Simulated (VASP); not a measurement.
Here is a VASP 6.6.1 calculation.

Contents of INCAR:

```
ALGO = Normal
EDIFF = 1E-8
ENCUT = 600
IBRION = 6
ISIF = 3
ISMEAR = -1
ISPIN = 2
LASPH = T
LCHARG = F
LMAXMIX = 4
LORBIT = 11
LREAL = F
LWAVE = F
MAGMOM = 1 0
NBANDS = 19
NELM = 150
NFREE = 2
NSW = 1
POTIM = 0.015
PREC = Accurate
SIGMA = 0.05
```

KPOINTS

```
k-points
0
Gamma
  8 8 8
```

The input POSCAR:

```
NiO
1.0
    0.0000000000      2.0859016414      2.0859016414
    2.0859016414      0.0000000000      2.0859016414
    2.0859016414      2.0859016414      0.0000000000
Ni O
1 1
Direct
    0.0000000000      0.0000000000      0.0000000000
    0.5000000000      0.5000000000      0.5000000000
```

Potentials or basis: VASP PAW LDA potentials, release 64 (Ni, O).

Run with:

```bash
$ cat potpaw_LDA.64/Ni/POTCAR potpaw_LDA.64/O/POTCAR > POTCAR
$ mpirun -np 1 vasp_std > vasp.out
```

Q: Estimate the elastic constants C11, C12, C44.

A: 214, 146, 50 GPa.

Q: Predict the Voigt bulk modulus.

A: 168 GPa.

Q: What does it give for the highest phonon frequency at Γ, LO-TO splitting left out?

A: 249 cm⁻¹.

Phonon frequencies in cm⁻¹ (negative: imaginary):
| q point | frequencies |
| --- | --- |
| (0.000, 0.000, 0.000) | 0 0 0 249 249 249 |

Note on the elastic constants: the cell is under a tension of 19.1 GPa (a pressure of −19.1 GPa), the mean of the first three numbers on OUTCAR's first "in kB" line. By convention, VASP's IBRION = 6 tables give the curvature of the energy in logarithmic strain, while the moduli and stability follow from the slopes of stress against strain. In a stressed cell the two differ by the pressure in the nine constants of the upper-left block (C11, C12, …, C33). So 19.1 GPa was taken from those nine, and the others, such as C44, are unchanged. That makes C11 214 GPa in place of 233, and the Voigt bulk modulus 168 GPa in place of 187.

Caveat: the cell is under stress, which shifts elastic constants; a cell with one magnetic atom can't hold antiferromagnetic order, which such compounds often take.

Run time: the LDA elastic-constant run behind this (2 atoms in its input) took 4.9 min on one MPI rank of Intel Xeon 6975P-C (Granite Rapids). The host was shared, so the time is rough.
